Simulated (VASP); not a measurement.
Te2Mo:

```
CELL_PARAMETERS angstrom
0.00000 3.42905 3.42905
3.42905 0.00000 3.42905
3.42905 3.42905 0.00000
ATOMIC_POSITIONS crystal
Te 0.75000 0.75000 0.75000
Te 0.25000 0.25000 0.25000
Mo 0.00000 0.00000 0.00000
```

* Program: VASP 6.6.1
* Task: relaxation of cell and atoms
* Functional: PBEsol
* Potentials or basis: VASP PAW PBE potentials, release 64 (Te, Mo_sv)
* Cutoff: 500 eV
* k mesh: 6 × 6 × 6
* Occupations: fermi-dirac, width 0.03 eV
* Spin: no spin polarisation

At the start: pressure -10.4 GPa; volume 26.88 Å³/atom.

Question: Where does the relaxation end?

Answer: Over 4 steps the energy falls by 126.6 meV/atom and the volume is 23.48 Å³/atom (-12.6 %); space group Fm-3m (No. 225, to 0.1 Å) before and after.

Step by step:
```
step  energy change (eV)  largest force (eV/Å)  pressure (GPa)  volume (Å³)
   1              0.0000                0.0000          -10.39        80.64
   2              0.0481                0.0000           18.19        61.96
   3             -0.3797                0.0000           -0.31        70.64
   4             -0.3799                0.0000           -0.02        70.45
```

Final structure:
```
Te Mo
1.0
     0.00000    3.27801    3.27801
     3.27801    0.00000    3.27801
     3.27801    3.27801    0.00000
Te Mo
2 1
Cartesian
  4.9170 4.9170 4.9170
  1.6390 1.6390 1.6390
  3.2780 3.2780 0.0000
```

Caveat: the PAW data sets were made with another functional, which shifts forces and pressure a little.

The PBEsol cell relaxation behind this (3 atoms in its input) needed 96 s of wall time on one MPI rank of AMD EPYC (Zen 3). The command was `mpirun -np 1 vasp_std > vasp.out`. The host was shared with other jobs.
